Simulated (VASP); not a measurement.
# BeSnSb2 (P3m1) in VASP: notebook

The runs below take BeSnSb2 through single point, with PBE, r2SCAN.

All numbers are computed with VASP 6.6.1; they aren't measurements. Logs are shortened: lines on timing, memory, paths and dates and some standing lists are left out, and cuts for length are marked.

### Step 1. The cell of the first run

It takes space group P3m1 (No. 156, trigonal). Conventional cell: a = 4.276 Å, b = 4.276 Å, c = 7.163 Å, α = 90.00°, β = 90.00°, γ = 120.00°. Within 3.3 Å of Be (site symmetry 3m) lie 4 Sb at 2.51 to 2.57 Å. Sn (site symmetry 3m) has 4 Sb at 2.80 to 2.82 Å within 3.7 Å. Within 3.4 Å of Sb (site symmetry 3m) lie 1 Be at 2.57 Å and 3 Sn at 2.82 Å. Sb (site symmetry 3m) has 3 Be at 2.51 Å and 1 Sn at 2.80 Å within 3.3 Å.

### Step 2. Single point, PBE

Contents of INCAR:

```
SYSTEM = BeSnSb2
ALGO = Normal
EDIFF = 1E-7
ENCUT = 520
GGA = PE
ISIF = 2
ISMEAR = -1
LASPH = .True.
LCHARG = .True.
LELF = .True.
LREAL = .False.
LVHAR = .True.
LWAVE = .False.
NBANDS = 21
NELM = 100
PREC = Accurate
SIGMA = 0.02
```

Contents of KPOINTS:

```
k-points
0
Gamma
  12 12 4
  0 0 0
```

Contents of POSCAR:

```
BeSnSb2
1.0
    4.2762319274      0.0000000000      0.0000000000
   -2.1381159637      3.7033254816      0.0000000000
    0.0000000000      0.0000000000      7.1630085415
Be Sn Sb
1 1 2
Direct
    0.3333333333      0.6666666667     -0.0240960657
    0.6666666667      0.3333333333      0.5247372239
    0.3333333333      0.6666666667      0.3341820265
    0.6666666667      0.3333333333      0.9151768153
```

Potentials or basis: VASP PAW PBE potentials, release 64 (Be, Sn_d, Sb).

The run is started by

```sh
> cat potpaw_PBE.64/Be/POTCAR potpaw_PBE.64/Sn_d/POTCAR potpaw_PBE.64/Sb/POTCAR > POTCAR
> mpirun -np 1 vasp_std > vasp.out
```

OUTCAR:

```text
SYSTEM = BeSnSb2
   EDIFF = 1E-7
   ENCUT = 520
   GGA = PE
   ISIF = 2
   ISMEAR = -1
   LASPH = .True.
   LREAL = .False.
   NELM = 100
   PREC = Accurate

 ion  position               nearest neighbor table
   1  0.333  0.667  0.976-   4 2.51   4 2.51   4 2.51   3 2.57
   2  0.667  0.333  0.525-   4 2.80   3 2.82   3 2.82   3 2.82
   3  0.333  0.667  0.334-   1 2.57   2 2.82   2 2.82   2 2.82
   4  0.667  0.333  0.915-   1 2.51   1 2.51   1 2.51   2 2.80

  LATTYP: Found a hexagonal cell.
 ALAT       =     4.2762319274
 C/A-ratio  =     1.6750748470

  Lattice vectors:

 A1 = (   4.2762319274,   0.0000000000,   0.0000000000)
 A2 = (  -2.1381159637,   3.7033254816,   0.0000000000)
 A3 = (   0.0000000000,   0.0000000000,   7.1630085415)

Analysis of symmetry for initial positions (statically):
=====================================================================
 Subroutine PRICEL returns:
 Original cell was already a primitive cell.

 Routine SETGRP: Setting up the symmetry group for a
 hexagonal supercell.

 Subroutine GETGRP returns: Found  6 space group operations
 (whereof  6 operations were pure point group operations)
 out of a pool of 24 trial point group operations.

The static configuration has the point symmetry C_3v.

Analysis of symmetry for dynamics (positions and initial velocities):
=====================================================================
 Subroutine PRICEL returns:
 Original cell was already a primitive cell.

 Routine SETGRP: Setting up the symmetry group for a
 hexagonal supercell.

 Subroutine GETGRP returns: Found  6 space group operations
 (whereof  6 operations were pure point group operations)
 out of a pool of 24 trial point group operations.

The dynamic configuration has the point symmetry C_3v.

 Subroutine INISYM returns: Found  6 space group operations
 (whereof  6 operations are pure point group operations),
 and found     1 'primitive' translations

----------------------------------------------------------------------------------------

                                     Primitive cell

  volume of cell :     113.4354

  direct lattice vectors                    reciprocal lattice vectors
     4.276231927  0.000000000  0.000000000     0.233850740  0.135013788  0.000000000
    -2.138115964  3.703325482  0.000000000     0.000000000  0.270027575  0.000000000
     0.000000000  0.000000000  7.163008541     0.000000000  0.000000000  0.139606144

  length of vectors
     4.276231927  4.276231927  7.163008541     0.270027575  0.270027575  0.139606144

  position of ions in fractional coordinates (direct lattice)
     0.333333333  0.666666667  0.975903934
     0.666666667  0.333333333  0.524737224
     0.333333333  0.666666667  0.334182027
     0.666666667  0.333333333  0.915176815

  ion indices of the primitive-cell ions
   primitive index   ion index
                 1           1
                 2           2
                 3           3
                 4           4

----------------------------------------------------------------------------------------

 KPOINTS: k-points

Automatic generation of k-mesh.
 Grid dimensions read from file:
 generate k-points for:   12   12    4

 Generating k-lattice:

  Cartesian coordinates                     Fractional coordinates (reciprocal lattice)
     0.019487562  0.011251149  0.000000000     0.083333333  0.000000000  0.000000000
     0.000000000  0.022502298  0.000000000     0.000000000  0.083333333  0.000000000
     0.000000000  0.000000000  0.034901536     0.000000000  0.000000000  0.250000000

  Length of vectors
     0.022502298  0.022502298  0.034901536

  Shift w.r.t. Gamma in fractional coordinates (k-lattice)
     0.000000000  0.000000000  0.000000000

 Subroutine IBZKPT returns following result:
 ===========================================

 Found     69 irreducible k-points:

 Following reciprocal coordinates:
            Coordinates               Weight
  0.000000  0.000000  0.000000      1.000000
  0.083333 -0.000000  0.000000      6.000000
  0.166667  0.000000  0.000000      6.000000
  0.250000 -0.000000  0.000000      6.000000
  0.333333 -0.000000  0.000000      6.000000
  0.416667  0.000000  0.000000      6.000000
[... 16 lines left out ...]
  0.166667  0.000000  0.250000      6.000000
  0.000000  0.166667  0.250000      6.000000
 [... further k-points ...]
   k-points           NKPTS =     69   k-points in BZ     NKDIM =     69   number of bands    NBANDS=     21
   number of dos      NEDOS =    301   number of ions     NIONS =      4
   total plane-waves  NPLWV =  55296
   dimension x,y,z NGX =    32 NGY =   32 NGZ =   54
   dimension x,y,z NGXF=    64 NGYF=   64 NGZF=  108
   ions per type =               1   1   2
   NGX,Y,Z   is equivalent  to a cutoff of  12.44, 12.44, 12.53 a.u.
   NGXF,Y,Z  is equivalent  to a cutoff of  24.88, 24.88, 25.07 a.u.
 SYSTEM =  BeSnSb2
   PREC   = accura    normal or accurate (medium, high low for compatibility)
   ISTART =      0    job   : 0-new  1-cont  2-samecut
   ICHARG =      2    charge: 1-file 2-atom 10-const
   ISPIN  =      1    spin polarized calculation?
   LNONCOLLINEAR =      F non collinear calculations
   LSORBIT =      F    spin-orbit coupling
   LASPH  =      T    aspherical Exc in radial PAW
   ENCUT  =  520.0 eV  38.22 Ry    6.18 a.u.   7.95  7.95 13.32*2*pi/ulx,y,z
   NELM   =    100;   NELMIN=  2; NELMDL= -5     # of ELM steps
   EDIFF  = 0.1E-06   stopping-criterion for ELM
   LREAL  =      F    real-space projection
   EDIFFG = 0.1E-05   stopping-criterion for IOM
   NSW    =      0    number of steps for IOM
   IBRION =     -1    ionic relax: 0-MD 1-quasi-New 2-CG
   NFREE  =      0    steps in history (QN), initial steepest desc. (CG)
   ISIF   =      2    stress and relaxation
   ISYM   =      2    0-nonsym 1-usesym 2-fastsym
   POTIM  = 0.5000    time-step for ionic-motion
   TEBEG  =    0.0;   TEEND  =   0.0 temperature during run
   PSTRESS=    0.0 pullay stress
   NELECT =      26.0000    total number of electrons
   NUPDOWN=      -1.0000    fix difference up-down
   EMIN   =  10.00;   EMAX   =-10.00  energy-range for DOS
   EFERMI =   0.00;   METHOD = LEGACY
   ISMEAR =    -1;   SIGMA  =   0.02  broadening in eV -4-tet -1-fermi 0-gaus
   EFERMI_NEDOS =   21; number of points for ismear=-14 and -15
   IALGO  =     38    algorithm
   IMIX   =      4    mixing-type and parameters
     AMIX     =   0.40;   BMIX     =  1.00
     AMIX_MAG =   1.60;   BMIX_MAG =  1.00
  volume/ion in A,a.u.               =      28.36       191.37
  Fermi-wavevector in a.u.,A,eV,Ry     =   1.001882  1.893282 13.657076  1.003767
  Thomas-Fermi vector in A             =   2.134333
   LORBIT       =      0    0 simple, 1 ext, 2 COOP (PROOUT), +10 PAW based schemes
   GGA     = PE    functional components
   LHFCALC =     F    Hartree Fock is set to
   AEXX    =    0.0000 exact exchange contribution
   IVDW    =     0    specifies the selected vdW correction
   LEPSILON=     F    determine dielectric tensor
   LRPA    =     F    only Hartree local field effects (RPA)
 non-spin polarized calculation
  energy-cutoff  :      520.00
  volume of cell :      113.44
 maximum number of plane-waves:      3081
   NGX = 15   NGY = 15   NGZ = 27

 number of electron      26.0000003 magnetization

 Free energy of the ion-electron system (eV)
  ---------------------------------------------------
  ext. energy  EPLUGINS =         0.00000000
  ---------------------------------------------------
  free energy    TOTEN  =       -15.51733549 eV

  energy without entropy =      -15.51652169  energy(sigma->0) =      -15.51692859

 E-fermi :   5.6694     XC(G=0):  -8.9266

 val. band max:        5.6670141021   @ k =   0.0000   0.3333   0.2500
 cond. band min:       5.6841856361   @ k =   0.0000   0.4167   0.2500
 fundamental gap:      0.0171715340
 Fermi energy:         5.6694242051

 k-point     1 :       0.0000    0.0000    0.0000
  band No.  band energies     occupation
      1     -16.3201      2.00000
      2     -16.3201      2.00000
      3     -16.2919      2.00000
      4     -16.2703      2.00000
      5     -16.2703      2.00000
      6      -6.1256      2.00000
[... 13 lines left out ...]
     20      10.0732      0.00000
     21      11.1032      0.00000

 k-point     2 :       0.0833   -0.0000    0.0000
  band No.  band energies     occupation
      1     -16.3208      2.00000
      2     -16.3191      2.00000
      3     -16.2912      2.00000
      4     -16.2708      2.00000
      5     -16.2704      2.00000
      6      -6.0596      2.00000
[... 13 lines left out ...]
     20      10.3221      0.00000
     21      11.3087      0.00000

 k-point     3 :       0.1667    0.0000    0.0000
  band No.  band energies     occupation
      1     -16.3228      2.00000
      2     -16.3166      2.00000
      3     -16.2894      2.00000
      4     -16.2722      2.00000
      5     -16.2705      2.00000
      6      -5.8645      2.00000
[... 13 lines left out ...]
     20      10.8926      0.00000
     21      10.9695      0.00000
[... 457 lines left out ...]
 k-point    23 :       0.1667    0.0000    0.2500
  band No.  band energies     occupation
      1     -16.3228      2.00000
      2     -16.3166      2.00000
      3     -16.2894      2.00000
      4     -16.2722      2.00000
      5     -16.2705      2.00000
      6      -5.7763      2.00000
[... 13 lines left out ...]
     20      10.6570      0.00000
     21      11.4961      0.00000

 k-point    24 :       0.0000    0.1667    0.2500
  band No.  band energies     occupation
      1     -16.3228      2.00000
      2     -16.3166      2.00000
      3     -16.2894      2.00000
      4     -16.2722      2.00000
      5     -16.2705      2.00000
      6      -5.7763      2.00000
[... 13 lines left out ...]
     20      10.7591      0.00000
     21      11.4916      0.00000

 [... further k-points ...]

------------------------ aborting loop because EDIFF is reached ----------------------------------------

  FORCE on cell =-STRESS in cart. coord.  units (eV):
  Direction    XX          YY          ZZ          XY          YZ          ZX
  --------------------------------------------------------------------------------------
  -------------------------------------------------------------------------------------
  Total        0.6638316      0.6638316      0.8942024      0.0000000      0.0000000      0.0000000
  in kB        9.3760494      9.3760494     12.6298385      0.0000000      0.0000000      0.0000000
  external PRESSURE =      10.4606458 kB  Pullay stress =       0.0000000 kB

 VOLUME and BASIS-vectors are now :
 -----------------------------------------------------------------------------
  energy-cutoff  :      520.00
  volume of cell :      113.44
      direct lattice vectors                 reciprocal lattice vectors
     4.276231927  0.000000000  0.000000000     0.233850740  0.135013788  0.000000000
    -2.138115964  3.703325482  0.000000000     0.000000000  0.270027575  0.000000000
     0.000000000  0.000000000  7.163008541     0.000000000  0.000000000  0.139606144

 POSITION                                       TOTAL-FORCE (eV/Angst)
 -----------------------------------------------------------------------------------
     -0.00000      2.46888      6.99041        -0.000000      0.000000     -0.001634
      2.13812      1.23444      3.75870         0.000000      0.000000      0.077646
     -0.00000      2.46888      2.39375        -0.000000     -0.000000     -0.300923
      2.13812      1.23444      6.55542         0.000000      0.000000      0.224911
 -----------------------------------------------------------------------------------
    total drift:                                0.000000      0.000000      0.000434

  FREE ENERGIE OF THE ION-ELECTRON SYSTEM (eV)
  ---------------------------------------------------
  free  energy   TOTEN  =       -15.5173354862 eV

  energy  without entropy=      -15.5165216868  energy(sigma->0) =      -15.51692859
```

Wall time 1.9 min (1 thread of Intel Xeon Platinum 8259CL at 2.50GHz (Skylake/Cascade Lake), shared host); peak memory 0.34 GiB.

Results:

* Free energy: -15.5173 eV
* Pressure: 1.0 GPa
* Largest force: 0.301 eV/Å
* Band gap on the k mesh: zero (bands 13 and 14 overlap by 0.13 eV)

Forces in eV/Å, atoms in the order of the input:
```
Be   0.000  0.000 -0.002
Sn   0.000  0.000  0.078
Sb   0.000  0.000 -0.301
Sb   0.000  0.000  0.225
```

Caveat: spin-orbit coupling is left out, which moves the levels of the heavy elements.

### Step 3. Single point, r2SCAN

POSCAR is that of step 2.

Contents of INCAR.step1:

```
SYSTEM = BeSnSb2
  PREC = Accurate
  ENCUT = 520
  ISMEAR = -1
  SIGMA = 0.02
  LREAL = .FALSE.
  LASPH = .TRUE.
  NELM = 100
  NBANDS = 21
  GGA = PE
  ALGO = Normal
  EDIFF = 1E-4
  LWAVE = .TRUE.
  LCHARG = .FALSE.
```

Contents of INCAR.step2:

```
SYSTEM = BeSnSb2
  PREC = Accurate
  ENCUT = 520
  EDIFF = 1E-6
  ISMEAR = -1
  SIGMA = 0.02
  LREAL = .FALSE.
  LASPH = .TRUE.
  NELM = 100
  ALGO = Normal
  ISIF = 2
  LWAVE = .FALSE.
  LCHARG = .FALSE.
  METAGGA = R2SCAN
  LMIXTAU = .TRUE.
  NBANDS = 21
  ISTART = 1
```

Contents of KPOINTS:

```
regular mesh
0
G
  12 12 4
  0 0 0
```

Potentials or basis: VASP PAW PBE potentials, release 64 (Be, Sn_d, Sb).

The run is started by

```sh
> cat potpaw_PBE.64/Be/POTCAR potpaw_PBE.64/Sn_d/POTCAR potpaw_PBE.64/Sb/POTCAR > POTCAR
> cp INCAR.step1 INCAR
> mpirun -np 1 vasp_std > vasp.out
> cp INCAR.step2 INCAR
> mpirun -np 1 vasp_std > vasp.out
```

Run time: 5.8 min. Hardware: 1 thread of Intel Xeon Platinum 8259CL at 2.50GHz (Skylake/Cascade Lake), shared host; peak memory 0.36 GiB.

The run converged. Its results:

```
Free energy            : -80.3068 eV
Pressure               : 0.1 GPa
Largest force          : 0.032 eV/Å
Band gap on the k mesh : zero (filled and empty bands touch)
```

Forces on the atoms (eV/Å):
```
Be   0.000  0.000 -0.009
Sn   0.000  0.000  0.028
Sb   0.000  0.000 -0.032
Sb   0.000  0.000  0.013
```

Stress tensor (GPa, compression positive):
```
0.04 0.00 0.00
0.00 0.04 0.00
0.00 0.00 0.14
```

Levels at points of the mesh, in eV from the Fermi level:
| k point | band 11 | band 12 | band 13 | band 14 | band 15 | band 16 |
| --- | --- | --- | --- | --- | --- | --- |
| (0.00, 0.00, 0.00) | -0.74 | -0.10 | 0.02 | 0.02 | 2.08 | 2.08 |
| (0.50, 0.00, 0.00) | -3.06 | -2.87 | -1.27 | 0.59 | 2.56 | 2.94 |
| (0.00, 0.00, 0.50) | -1.26 | -0.60 | -0.60 | 1.10 | 2.28 | 2.56 |
| (0.50, 0.00, 0.50) | -2.73 | -2.40 | -1.91 | 0.18 | 0.90 | 2.37 |

Caveat: the PAW data sets were made with another functional, which shifts forces and pressure a little; spin-orbit coupling is left out, which moves the levels of the heavy elements.
